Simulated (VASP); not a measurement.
Wanted: the native input for a VASP 6.6.1 run.

```yaml
Task: relaxation of cell and atoms
Functional: PBE
Potentials_or_basis: VASP PAW PBE potentials, release 64 (Ti_sv, H)
Cutoff: 500 eV
k_mesh: 6 × 6 × 6
Occupations: gaussian, width 0.1 eV
Spin: no spin polarisation
Dipole_correction: no
Further_INCAR_settings: ALGO = Normal; EDIFF = 1e-07; IBRION = 2; EDIFFG = -0.04; NSW = 90; ISIF = 3
```

The structure of TiH5 lies in POSCAR:

```
TiH5
1.0
    0.0000000000      2.9647580000      2.9647580000
    2.9647580000      0.0000000000      2.9647580000
    2.9647580000      2.9647580000      0.0000000000
Ti H
1 5
Direct
    0.0000000000      0.0000000000      0.0000000000
    0.7500000000      0.7500000000      0.7500000000
    0.3758891600      0.3758891600      0.8723325100
    0.3758891600      0.8723325100      0.3758891600
    0.3758891600      0.3758891600      0.3758891600
    0.8723325100      0.3758891600      0.3758891600
```

The cell was generated, and may not be a known phase.

These files were run (other wordings do the same):

INCAR

```
  PREC = Accurate
  ENCUT = 500
  EDIFF = 1E-7
  ISMEAR = 0
  SIGMA = 0.1
  LREAL = F
  LASPH = T
  NELM = 120
  ALGO = Normal
  ISIF = 3
  LWAVE = F
  LCHARG = F
  GGA = PE
  IBRION = 2
  NSW = 90
  EDIFFG = -0.04
  GGA_COMPAT = F
  NELMIN = 4
```

KPOINTS

```
regular mesh
0
Gamma
  6 6 6
```

Potentials or basis: VASP PAW PBE potentials, release 64 (Ti_sv, H).

The run is started by

```bash
$ cat potpaw_PBE.64/Ti_sv/POTCAR potpaw_PBE.64/H/POTCAR > POTCAR
$ mpirun -np 1 vasp_std > vasp.out
```

It gave:

```
Relaxed volume                        : 4.80 Å³/atom
Relaxed cell                          : a = 3.440 Å, b = 3.440 Å, c = 3.440 Å, α = 60.00°, β = 60.00°, γ = 60.00°
Space group after relaxing (to 0.1 Å) : F-43m (No. 216)
Energy gained by relaxing             : 536.4 meV/atom
Ionic steps                           : 6
Pressure after relaxing               : -0.7 GPa
Band gap on the k mesh                : zero (an odd number of electrons rules out a gap without spin polarisation)
```

Caveat: the volume moved by over 15 % at a fixed basis, so the end points are rough; an odd number of electrons without spin polarisation forces a metal; a magnetic or distorted state may lie lower.

Run time: 64 s on 1 thread of Intel(R) Xeon(R) Platinum 8375C CPU @ 2.90GHz (Ice Lake) (shared host), peak memory 0.19 GiB.
